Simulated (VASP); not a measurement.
Here is a VASP 6.6.1 calculation.

The input INCAR:

```
SYSTEM = RuSe
PREC = Accurate ; ENCUT = 500
EDIFF = 1E-6 ; ISMEAR = 0
SIGMA = 0.1 ; LREAL = .FALSE.
LASPH = .TRUE. ; NELM = 200
ALGO = Normal ; ISIF = 2
LWAVE = .FALSE. ; LCHARG = .FALSE.
ISPIN = 2 ; MAGMOM = 1 0
LORBIT = 11 ; LMAXMIX = 4
GGA = PE ; NBANDS = 21
GGA_COMPAT = .FALSE.
```

KPOINTS

```
Automatic mesh
0
G
  6 6 6
  0 0 0
```

File POSCAR:

```
RuSe
1.0
    0.0000000000      2.7949352058      2.7949352058
    2.7949352058      0.0000000000      2.7949352058
    2.7949352058      2.7949352058      0.0000000000
Ru Se
1 1
Direct
    0.0000000000      0.0000000000      0.0000000000
    0.7500000000      0.7500000000      0.7500000000
```

Potentials or basis: VASP PAW PBE potentials, release 64 (Ru_pv, Se).

Command:

```sh
$ cat potpaw_PBE.64/Ru_pv/POTCAR potpaw_PBE.64/Se/POTCAR > POTCAR
$ mpirun -np 1 vasp_std > vasp.out
```

Question: Estimate the net moment.

Answer: 0.00 μB per cell.

Question: Predict the pressure.

Answer: -4.6 GPa.

Caveat: the cell stands under tension; an empty level that is flat over the whole mesh can mark a ghost state of the potentials, or a narrow d or f band.

Cost: the PBE single point behind this (2 atoms in its input) took 25 s of wall time on one MPI rank of Intel Xeon 8481C. The machine was shared with other jobs, which can slow a run.
